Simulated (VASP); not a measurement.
# Rb4BaSe3 (Pm-3m) in VASP: further runs

Runs on Rb4BaSe3. Level: PBE. Tasks: single point.

Everything below comes from runs of VASP 6.6.1. Logs are shortened: lines on timing, memory, paths and dates and some standing lists are left out, and cuts for length are marked.

## (1) The cell of the first run

The structure is cubic, space group Pm-3m (No. 221). Conventional cell: a = 7.040 Å, b = 7.040 Å, c = 7.040 Å, α = 90.00°, β = 90.00°, γ = 90.00°. Rb (site symmetry 4/mmm) has 2 Ba at 3.52 Å and 4 Se at 3.52 Å within 4.6 Å. Rb (site symmetry m-3m) has 6 Se at 3.52 Å within 4.6 Å. Within 4.6 Å of Ba (site symmetry m-3m) lie 6 Rb at 3.52 Å. Se (site symmetry 4/mmm) has 6 Rb at 3.52 Å within 4.6 Å.

The cell was generated, and may not be a known phase.

## (2) Single point, PBE

Contents of INCAR:

```
PREC = Accurate
ENCUT = 500
EDIFF = 1E-6
ISMEAR = 0
SIGMA = 0.15
LREAL = F
LASPH = T
NELM = 120
ALGO = Normal
ISIF = 2
LWAVE = F
LCHARG = T
GGA = PE
LELF = T
LVHAR = T
NBANDS = 42
GGA_COMPAT = F
```

Contents of KPOINTS:

```
Automatic mesh
0
Gamma
  2 2 2
```

Contents of POSCAR:

```
Rb4BaSe3
1.0
    7.0402826622      0.0000000000      0.0000000000
    0.0000000000      7.0402826622      0.0000000000
    0.0000000000      0.0000000000      7.0402826622
Rb Ba Se
4 1 3
Direct
    0.5000000000      0.0000000000      0.0000000000
    0.5000000000      0.5000000000      0.5000000000
    0.0000000000      0.0000000000      0.5000000000
    0.0000000000      0.5000000000      0.0000000000
    0.0000000000      0.0000000000      0.0000000000
    0.0000000000      0.5000000000      0.5000000000
    0.5000000000      0.0000000000      0.5000000000
    0.5000000000      0.5000000000      0.0000000000
```

Potentials or basis: VASP PAW PBE potentials, release 64 (Rb_sv, Ba_sv, Se).

Command:

```bash
> cat potpaw_PBE.64/Rb_sv/POTCAR potpaw_PBE.64/Ba_sv/POTCAR potpaw_PBE.64/Se/POTCAR > POTCAR
> mpirun -np 1 vasp_std > vasp.out
```

OUTCAR:

```text
PREC = Accurate
   ENCUT = 500
   EDIFF = 1E-6
   ISMEAR = 0
   LREAL = F
   LASPH = T
   NELM = 120
   ISIF = 2
   GGA = PE

 ion  position               nearest neighbor table
   1  0.500  0.000  0.000-   5 3.52   7 3.52   8 3.52   7 3.52   8 3.52   5 3.52   2 4.98   3 4.98
                             2 4.98   2 4.98   4 4.98   3 4.98   2 4.98   3 4.98   4 4.98   4 4.98
   2  0.500  0.500  0.500-   6 3.52   7 3.52   8 3.52   8 3.52   7 3.52   6 3.52   1 4.98   4 4.98
                             1 4.98   1 4.98   3 4.98   3 4.98   1 4.98   3 4.98   4 4.98   4 4.98
   3  0.000  0.000  0.500-   5 3.52   6 3.52   7 3.52   5 3.52   6 3.52   7 3.52   1 4.98   4 4.98
                             1 4.98   2 4.98   4 4.98   2 4.98   4 4.98   1 4.98   2 4.98   4 4.98
   4  0.000  0.500  0.000-   5 3.52   6 3.52   8 3.52   6 3.52   5 3.52   8 3.52   2 4.98   3 4.98
                             1 4.98   1 4.98   3 4.98   2 4.98   3 4.98   1 4.98   2 4.98   3 4.98
   5  0.000  0.000  0.000-   1 3.52   3 3.52   4 3.52   3 3.52   4 3.52   1 3.52
   6  0.000  0.500  0.500-   2 3.52   3 3.52   4 3.52   4 3.52   3 3.52   2 3.52
   7  0.500  0.000  0.500-   1 3.52   2 3.52   3 3.52   1 3.52   2 3.52   3 3.52
   8  0.500  0.500  0.000-   1 3.52   2 3.52   4 3.52   2 3.52   1 3.52   4 3.52

  LATTYP: Found a simple cubic cell.
 ALAT       =     7.0402826622

  Lattice vectors:

 A1 = (   7.0402826622,   0.0000000000,   0.0000000000)
 A2 = (   0.0000000000,   7.0402826622,   0.0000000000)
 A3 = (   0.0000000000,   0.0000000000,   7.0402826622)

Analysis of symmetry for initial positions (statically):
=====================================================================
 Subroutine PRICEL returns:
 Original cell was already a primitive cell.

 Routine SETGRP: Setting up the symmetry group for a
 simple cubic supercell.

 Subroutine GETGRP returns: Found 48 space group operations
 (whereof 48 operations were pure point group operations)
 out of a pool of 48 trial point group operations.

The static configuration has the point symmetry O_h .

Analysis of symmetry for dynamics (positions and initial velocities):
=====================================================================
 Subroutine PRICEL returns:
 Original cell was already a primitive cell.

 Routine SETGRP: Setting up the symmetry group for a
 simple cubic supercell.

 Subroutine GETGRP returns: Found 48 space group operations
 (whereof 48 operations were pure point group operations)
 out of a pool of 48 trial point group operations.

The dynamic configuration has the point symmetry O_h .

 Subroutine INISYM returns: Found 48 space group operations
 (whereof 48 operations are pure point group operations),
 and found     1 'primitive' translations

----------------------------------------------------------------------------------------

                                     Primitive cell

  volume of cell :     348.9557

  direct lattice vectors                    reciprocal lattice vectors
     7.040282662  0.000000000  0.000000000     0.142039752  0.000000000  0.000000000
     0.000000000  7.040282662  0.000000000     0.000000000  0.142039752  0.000000000
     0.000000000  0.000000000  7.040282662     0.000000000  0.000000000  0.142039752

  length of vectors
     7.040282662  7.040282662  7.040282662     0.142039752  0.142039752  0.142039752

  position of ions in fractional coordinates (direct lattice)
     0.500000000  0.000000000  0.000000000
     0.500000000  0.500000000  0.500000000
     0.000000000  0.000000000  0.500000000
     0.000000000  0.500000000  0.000000000
     0.000000000  0.000000000  0.000000000
     0.000000000  0.500000000  0.500000000
     0.500000000  0.000000000  0.500000000
     0.500000000  0.500000000  0.000000000

  ion indices of the primitive-cell ions
   primitive index   ion index
                 1           1
                 2           2
                 3           3
                 4           4
                 5           5
                 6           6
                 7           7
                 8           8

----------------------------------------------------------------------------------------

 KPOINTS: Automatic mesh

Automatic generation of k-mesh.
 Grid dimensions read from file:
 generate k-points for:    2    2    2

 Generating k-lattice:

  Cartesian coordinates                     Fractional coordinates (reciprocal lattice)
     0.071019876  0.000000000  0.000000000     0.500000000  0.000000000  0.000000000
     0.000000000  0.071019876  0.000000000     0.000000000  0.500000000  0.000000000
     0.000000000  0.000000000  0.071019876     0.000000000  0.000000000  0.500000000

  Length of vectors
     0.071019876  0.071019876  0.071019876

  Shift w.r.t. Gamma in fractional coordinates (k-lattice)
     0.000000000  0.000000000  0.000000000

 Subroutine IBZKPT returns following result:
 ===========================================

 Found      4 irreducible k-points:

 Following reciprocal coordinates:
            Coordinates               Weight
  0.000000  0.000000  0.000000      1.000000
  0.500000  0.000000  0.000000      3.000000
  0.500000  0.500000  0.000000      3.000000
  0.500000  0.500000  0.500000      1.000000
   k-points           NKPTS =      4   k-points in BZ     NKDIM =      4   number of bands    NBANDS=     42
   number of dos      NEDOS =    301   number of ions     NIONS =      8
   total plane-waves  NPLWV = 157464
   dimension x,y,z NGX =    54 NGY =   54 NGZ =   54
   dimension x,y,z NGXF=   108 NGYF=  108 NGZF=  108
   ions per type =               4   1   3
   NGX,Y,Z   is equivalent  to a cutoff of  12.75, 12.75, 12.75 a.u.
   NGXF,Y,Z  is equivalent  to a cutoff of  25.50, 25.50, 25.50 a.u.
 SYSTEM =  unknown system
   PREC   = accura    normal or accurate (medium, high low for compatibility)
   ISTART =      0    job   : 0-new  1-cont  2-samecut
   ICHARG =      2    charge: 1-file 2-atom 10-const
   ISPIN  =      1    spin polarized calculation?
   LNONCOLLINEAR =      F non collinear calculations
   LSORBIT =      F    spin-orbit coupling
   LASPH  =      T    aspherical Exc in radial PAW
   ENCUT  =  500.0 eV  36.75 Ry    6.06 a.u.  12.84 12.84 12.84*2*pi/ulx,y,z
   NELM   =    120;   NELMIN=  2; NELMDL= -5     # of ELM steps
   EDIFF  = 0.1E-05   stopping-criterion for ELM
   LREAL  =      F    real-space projection
   EDIFFG = 0.1E-04   stopping-criterion for IOM
   NSW    =      0    number of steps for IOM
   IBRION =     -1    ionic relax: 0-MD 1-quasi-New 2-CG
   NFREE  =      0    steps in history (QN), initial steepest desc. (CG)
   ISIF   =      2    stress and relaxation
   ISYM   =      2    0-nonsym 1-usesym 2-fastsym
   POTIM  = 0.5000    time-step for ionic-motion
   TEBEG  =    0.0;   TEEND  =   0.0 temperature during run
   PSTRESS=    0.0 pullay stress
   NELECT =      64.0000    total number of electrons
   NUPDOWN=      -1.0000    fix difference up-down
   EMIN   =  10.00;   EMAX   =-10.00  energy-range for DOS
   EFERMI =   0.00;   METHOD = LEGACY
   ISMEAR =     0;   SIGMA  =   0.15  broadening in eV -4-tet -1-fermi 0-gaus
   EFERMI_NEDOS =   21; number of points for ismear=-14 and -15
   IALGO  =     38    algorithm
   IMIX   =      4    mixing-type and parameters
     AMIX     =   0.40;   BMIX     =  1.00
     AMIX_MAG =   1.60;   BMIX_MAG =  1.00
  volume/ion in A,a.u.               =      43.62       294.36
  Fermi-wavevector in a.u.,A,eV,Ry     =   0.930132  1.757695 11.771027  0.865146
  Thomas-Fermi vector in A             =   2.056488
   LORBIT       =      0    0 simple, 1 ext, 2 COOP (PROOUT), +10 PAW based schemes
   GGA     = PE    functional components
   LHFCALC =     F    Hartree Fock is set to
   AEXX    =    0.0000 exact exchange contribution
   IVDW    =     0    specifies the selected vdW correction
   LEPSILON=     F    determine dielectric tensor
   LRPA    =     F    only Hartree local field effects (RPA)
 non-spin polarized calculation
 Gauss-broadening in eV      SIGMA  =   0.15
  energy-cutoff  :      500.00
  volume of cell :      348.96
 maximum number of plane-waves:      9008
 NGX is ok and might be reduce to    54

 number of electron      64.0000004 magnetization

 Free energy of the ion-electron system (eV)
  ---------------------------------------------------
  ext. energy  EPLUGINS =         0.00000000
  ---------------------------------------------------
  free energy    TOTEN  =       -19.08034928 eV

  energy without entropy =      -18.97975051  energy(sigma->0) =      -19.03004990

 E-fermi :   0.5136     XC(G=0):  -7.3993

 val. band max:        0.4820904464   @ k =   0.0000   0.0000   0.0000
 cond. band min:       0.6497441935   @ k =   0.0000   0.0000   0.0000
 fundamental gap:      0.1676537471
 Fermi energy:         0.5135705946

 k-point     1 :       0.0000    0.0000    0.0000
  band No.  band energies     occupation
      1     -30.4140      2.00000
      2     -26.9758      2.00000
      3     -26.9758      2.00000
      4     -26.9752      2.00000
      5     -24.8243      2.00000
      6     -15.6332      2.00000
[... 34 lines left out ...]
     41       4.8936      0.00000
     42       4.8936      0.00000

 k-point     2 :       0.5000    0.0000    0.0000
  band No.  band energies     occupation
      1     -30.4131      2.00000
      2     -26.9788      2.00000
      3     -26.9757      2.00000
      4     -26.9754      2.00000
      5     -24.8243      2.00000
      6     -15.6324      2.00000
[... 34 lines left out ...]
     41       3.6452      0.00000
     42       4.5611      0.00000

 k-point     3 :       0.5000    0.5000    0.0000
  band No.  band energies     occupation
      1     -30.4122      2.00000
      2     -26.9788      2.00000
      3     -26.9788      2.00000
      4     -26.9755      2.00000
      5     -24.8242      2.00000
      6     -15.6316      2.00000
[... 34 lines left out ...]
     41       3.1623      0.00000
     42       5.2523      0.00000

 k-point     4 :       0.5000    0.5000    0.5000
  band No.  band energies     occupation
      1     -30.4114      2.00000
      2     -26.9788      2.00000
      3     -26.9788      2.00000
      4     -26.9788      2.00000
      5     -24.8242      2.00000
      6     -15.5582      2.00000
[... 34 lines left out ...]
     41       3.4446      0.00000
     42       5.9053      0.00000

------------------------ aborting loop because EDIFF is reached ----------------------------------------

  FORCE on cell =-STRESS in cart. coord.  units (eV):
  Direction    XX          YY          ZZ          XY          YZ          ZX
  --------------------------------------------------------------------------------------
  -------------------------------------------------------------------------------------
  Total       -0.1335806     -0.1335806     -0.1335806      0.0000000     -0.0000000      0.0000000
  in kB       -0.6133152     -0.6133152     -0.6133152      0.0000000     -0.0000000      0.0000000
  external PRESSURE =      -0.6133152 kB  Pullay stress =       0.0000000 kB

 VOLUME and BASIS-vectors are now :
 -----------------------------------------------------------------------------
  energy-cutoff  :      500.00
  volume of cell :      348.96
      direct lattice vectors                 reciprocal lattice vectors
     7.040282662  0.000000000  0.000000000     0.142039752  0.000000000  0.000000000
     0.000000000  7.040282662  0.000000000     0.000000000  0.142039752  0.000000000
     0.000000000  0.000000000  7.040282662     0.000000000  0.000000000  0.142039752

 POSITION                                       TOTAL-FORCE (eV/Angst)
 -----------------------------------------------------------------------------------
      3.52014      0.00000      0.00000         0.000000      0.000000      0.000000
      3.52014      3.52014      3.52014         0.000000      0.000000      0.000000
      0.00000      0.00000      3.52014         0.000000      0.000000      0.000000
      0.00000      3.52014      0.00000         0.000000      0.000000      0.000000
      0.00000      0.00000      0.00000         0.000000      0.000000      0.000000
      0.00000      3.52014      3.52014         0.000000      0.000000      0.000000
      3.52014      0.00000      3.52014         0.000000      0.000000      0.000000
      3.52014      3.52014      0.00000         0.000000      0.000000      0.000000
 -----------------------------------------------------------------------------------
    total drift:                                0.000000     -0.000000     -0.000000

  FREE ENERGIE OF THE ION-ELECTRON SYSTEM (eV)
  ---------------------------------------------------
  free  energy   TOTEN  =       -19.0803492842 eV

  energy  without entropy=      -18.9797505118  energy(sigma->0) =      -19.03004990
```

Run time: 1.9 min. Hardware: 1 thread of Intel Xeon 8481C, shared host; peak memory 0.44 GiB.

Results:

```
Free energy            : -19.0803 eV
Pressure               : -0.1 GPa
Band gap on the k mesh : zero (filled and empty bands touch)
```

Caveat: the k points lie up to 0.45 Å⁻¹ apart; semilocal functionals underestimate gaps, and a narrow one can read as zero; spin-orbit coupling is left out, which moves the levels of the heavy elements.

## (3) Single point, PBE

This run uses another cell than the first one, of 42.28 Å³/atom.

Contents of INCAR:

```
ALGO = Normal
EDIFF = 1E-6
ENCUT = 500
GGA = PE
GGA_COMPAT = F
ISIF = 2
ISMEAR = 0
LASPH = T
LCHARG = F
LREAL = F
LWAVE = F
NBANDS = 42
NELM = 120
PREC = Accurate
SIGMA = 0.15
```

Contents of KPOINTS:

```
k-points
0
Gamma
  2 2 2
```

Contents of POSCAR:

```
Rb4BaSe3
1.0
    6.9676234000      0.0000000000      0.0000000000
    0.0000000000      6.9676234000      0.0000000000
    0.0000000000      0.0000000000      6.9676234000
Rb Ba Se
4 1 3
Direct
    0.0000000000      0.5000000000      0.5000000000
    0.5000000000      0.0000000000      0.5000000000
    0.5000000000      0.5000000000      0.0000000000
    0.0000000000      0.0000000000      0.0000000000
    0.5000000000      0.5000000000      0.5000000000
    0.5000000000      0.0000000000      0.0000000000
    0.0000000000      0.5000000000      0.0000000000
    0.0000000000      0.0000000000      0.5000000000
```

Potentials or basis: VASP PAW PBE potentials, release 64 (Rb_sv, Ba_sv, Se).

Command:

```bash
> cat potpaw_PBE.64/Rb_sv/POTCAR potpaw_PBE.64/Ba_sv/POTCAR potpaw_PBE.64/Se/POTCAR > POTCAR
> mpirun -np 1 vasp_std > vasp.out
```

OUTCAR:

```text
EDIFF = 1E-6
   ENCUT = 500
   GGA = PE
   ISIF = 2
   ISMEAR = 0
   LASPH = T
   LREAL = F
   NELM = 120
   PREC = Accurate

 ion  position               nearest neighbor table
   1  0.000  0.500  0.500-   5 3.48   7 3.48   8 3.48   7 3.48   8 3.48   5 3.48   3 4.93   4 4.93
                             2 4.93   2 4.93   4 4.93   3 4.93   4 4.93   2 4.93   3 4.93   4 4.93
   2  0.500  0.000  0.500-   5 3.48   6 3.48   8 3.48   6 3.48   5 3.48   8 3.48   3 4.93   4 4.93
                             1 4.93   1 4.93   3 4.93   3 4.93   3 4.93   1 4.93   4 4.93   4 4.93
   3  0.500  0.500  0.000-   5 3.48   6 3.48   7 3.48   5 3.48   6 3.48   7 3.48   1 4.93   2 4.93
                             1 4.93   2 4.93   4 4.93   2 4.93   2 4.93   1 4.93   4 4.93   4 4.93
   4  0.000  0.000  0.000-   6 3.48   7 3.48   8 3.48   8 3.48   7 3.48   6 3.48   1 4.93   2 4.93
                             1 4.93   1 4.93   3 4.93   2 4.93   1 4.93   2 4.93   3 4.93   3 4.93
   5  0.500  0.500  0.500-   1 3.48   2 3.48   3 3.48   3 3.48   2 3.48   1 3.48
   6  0.500  0.000  0.000-   2 3.48   3 3.48   4 3.48   2 3.48   3 3.48   4 3.48
   7  0.000  0.500  0.000-   1 3.48   3 3.48   4 3.48   1 3.48   4 3.48   3 3.48
   8  0.000  0.000  0.500-   1 3.48   2 3.48   4 3.48   4 3.48   1 3.48   2 3.48

  LATTYP: Found a simple cubic cell.
 ALAT       =     6.9676234000

[... 185 lines left out ...]
      5     -24.6404      2.00000
      6     -15.4976      2.00000
[... 169 lines left out ...]
     41       3.6672      0.00000
     42       6.1318      0.00000

------------------------ aborting loop because EDIFF is reached ----------------------------------------

  FORCE on cell =-STRESS in cart. coord.  units (eV):
  Direction    XX          YY          ZZ          XY          YZ          ZX
  --------------------------------------------------------------------------------------
  -------------------------------------------------------------------------------------
  Total        0.6874811      0.6874811      0.6874811      0.0000000      0.0000000     -0.0000000
  in kB        3.2562468      3.2562468      3.2562468      0.0000000      0.0000000     -0.0000000
  external PRESSURE =       3.2562468 kB  Pullay stress =       0.0000000 kB

 VOLUME and BASIS-vectors are now :
 -----------------------------------------------------------------------------
  energy-cutoff  :      500.00
  volume of cell :      338.26
      direct lattice vectors                 reciprocal lattice vectors
     6.967623400  0.000000000  0.000000000     0.143520960  0.000000000  0.000000000
     0.000000000  6.967623400  0.000000000     0.000000000  0.143520960  0.000000000
     0.000000000  0.000000000  6.967623400     0.000000000  0.000000000  0.143520960

 POSITION                                       TOTAL-FORCE (eV/Angst)
 -----------------------------------------------------------------------------------
      0.00000      3.48381      3.48381         0.000000      0.000000      0.000000
      3.48381      0.00000      3.48381         0.000000      0.000000      0.000000
      3.48381      3.48381      0.00000         0.000000      0.000000      0.000000
      0.00000      0.00000      0.00000         0.000000      0.000000      0.000000
      3.48381      3.48381      3.48381         0.000000      0.000000      0.000000
      3.48381      0.00000      0.00000         0.000000      0.000000      0.000000
      0.00000      3.48381      0.00000         0.000000      0.000000      0.000000
      0.00000      0.00000      3.48381         0.000000      0.000000      0.000000
 -----------------------------------------------------------------------------------
    total drift:                                0.000000     -0.000000      0.000000

  FREE ENERGIE OF THE ION-ELECTRON SYSTEM (eV)
  ---------------------------------------------------
  free  energy   TOTEN  =       -19.0714613610 eV

  energy  without entropy=      -18.9726367084  energy(sigma->0) =      -19.02204903
```

Wall time 66 s (1 thread of Intel Xeon 8481C, shared host); peak memory 0.43 GiB.

Results:

* Free energy: -19.0715 eV
* Pressure: 0.3 GPa
* Band gap on the k mesh: zero (filled and empty bands touch)

Caveat: the k points lie up to 0.45 Å⁻¹ apart; semilocal functionals underestimate gaps, and a narrow one can read as zero; spin-orbit coupling is left out, which moves the levels of the heavy elements.

The gap in the log of VASP goes by the Fermi energy; the results here count the filled bands.